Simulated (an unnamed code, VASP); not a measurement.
## SnTe in VASP and in the unnamed code

```xyz
4
Lattice="5.4359 0.0000 0.0000 -2.7180 4.7077 0.0000 0.0000 0.0000 6.5282" Properties=species:S:1:pos:R:3 pbc="T T T"
Sn    0.0000    3.1384   -0.3028
Sn    2.7180    1.5692    2.9613
Te    0.0000    3.1384    2.7574
Te    2.7180    1.5692    6.0215
```

Alike in both runs: task electric field gradients; functional PBE; k mesh 9 × 9 × 5; occupations fermi-dirac, width 0.05 eV; no spin polarisation.

|  | VASP | unnamed code |
| --- | --- | --- |
| version | VASP 6.6.1 | unnamed code |
| potentials or method | VASP PAW PBE potentials, release 64 (Sn_d, Te) | PAW with the unnamed code's default frozen-core files, scalar-relativistic |
| plane-wave cutoff (eV) | 400 | 420 |
| valence electrons in the cell | 40 | 60 |

VASP gave:

* pressure (GPa): 0.0
* size of Vzz on the site where it differs most (V/Å²): 18.5

Problem. Which values does the unnamed code return?

Solution. Pressure (GPa): 0.0; size of Vzz on the site where it differs most (V/Å²): 20.6.

VASP's potentials hold 40 valence electrons a cell and the unnamed code's 60, so a difference there can come from the potentials and not from the codes.

Spin-orbit coupling is off throughout.

Cost of the runs:

- unnamed code: 36 s of wall time on 1 thread (processor not recorded), started by `dft run input.yaml --threads 1 --pin off --max-ram 3072MiB --backend cpu --events-out ev --progress --plain --runs-dir out`.

Each run was timed once on a host shared with other jobs, which can slow it. A time includes anything else that the run computed. The unnamed code was a development build. These times show the scale of the cost.
